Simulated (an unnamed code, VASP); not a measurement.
One calculation of Ca, two programs

```
Ca
1.0
     3.61195    0.00000    0.00000
     0.00000    3.61195    0.00000
     0.00000    0.00000    3.61195
Ca
1
Direct
  0.00000 0.00000 0.00000
```

Alike in both runs: task relaxation of cell and atoms; functional LDA; k mesh 9 × 9 × 9; occupations fermi-dirac, width 0.1 eV; no spin polarisation.

|  | VASP | unnamed code |
| --- | --- | --- |
| version | VASP 6.6.1 | unnamed code |
| potentials or method | VASP PAW LDA potentials, release 64 (Ca_sv), cutoff 600 eV | plane waves (420 eV) with PAW, scalar-relativistic |
| valence electrons in the cell | 10 | 10 |

The unnamed code gave:

```
relaxed volume (Å³/atom)                                        : 38.24
relaxed length of the cell vector where the two differ most in proportion (Å) : 3.369
```

Which values does VASP return?

Relaxed volume (Å³/atom): 38.21; relaxed length of the cell vector where the two differ most in proportion (Å): 3.368.

The unnamed code warns that its potentials were made for another functional, while VASP's fit it. LDA's correlation is that of Perdew and Zunger in VASP and of Perdew and Wang (1992) in the unnamed code.

Noted on VASP's run: the volume moved by over 15 %.

Run times:

- unnamed code: 2.2 s of wall time on 2 threads of an Intel Xeon Platinum 8259CL (Skylake/Cascade Lake).

Each run was timed once on a host shared with other jobs, which can slow it. The unnamed code's time covers its whole relaxation, of 4 steps. The unnamed code was a development build. These times show the scale of the cost.
